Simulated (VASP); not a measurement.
## MoP3: single point with PBE

MoP3:

```
Mo P
1.0
     4.37785    0.00000    0.00000
     0.00000    4.37785    0.00000
     0.00000    0.00000    4.37785
Mo P
1 3
Cartesian
  0.0000 0.0000 0.0000
  2.1889 0.0000 0.0000
  0.0000 2.1889 0.0000
  0.0000 0.0000 2.1889
```

* Program: VASP 6.6.1
* Task: single point
* Functional: PBE
* Potentials or basis: VASP PAW PBE potentials, release 64 (Mo_sv, P)
* Cutoff: 500 eV
* k mesh: 4 × 4 × 4
* Occupations: gaussian, width 0.1 eV
* Spin: no spin polarisation
* Dipole correction: no
* Further INCAR settings: ALGO = Normal; EDIFF = 1e-06; NBANDS = 22

| Property | Result |
| --- | --- |
| Pressure | 26.6 GPa |
| Band gap on the k mesh | zero (an odd number of electrons rules out a gap without spin polarisation) |

Levels at points of the mesh, in eV from the Fermi level:
```csv
k point,band 13,band 14,band 15,band 16,band 17,band 18
"(0.00, 0.00, 0.00)",-2.80,-0.58,-0.58,-0.58,1.22,1.22
"(0.50, 0.00, 0.00)",-2.74,-2.17,-1.71,0.78,0.78,1.51
"(0.50, 0.50, 0.00)",-1.81,-1.79,-1.79,1.70,2.09,2.58
"(0.50, 0.50, 0.50)",-5.94,1.93,1.93,1.93,2.15,2.15
```

It took 35 s on 1 thread of Intel Xeon 8481C (shared host), peak memory 0.17 GiB.

Caveat: the cell stands under pressure; an odd number of electrons without spin polarisation forces a metal; a magnetic or distorted state may lie lower.
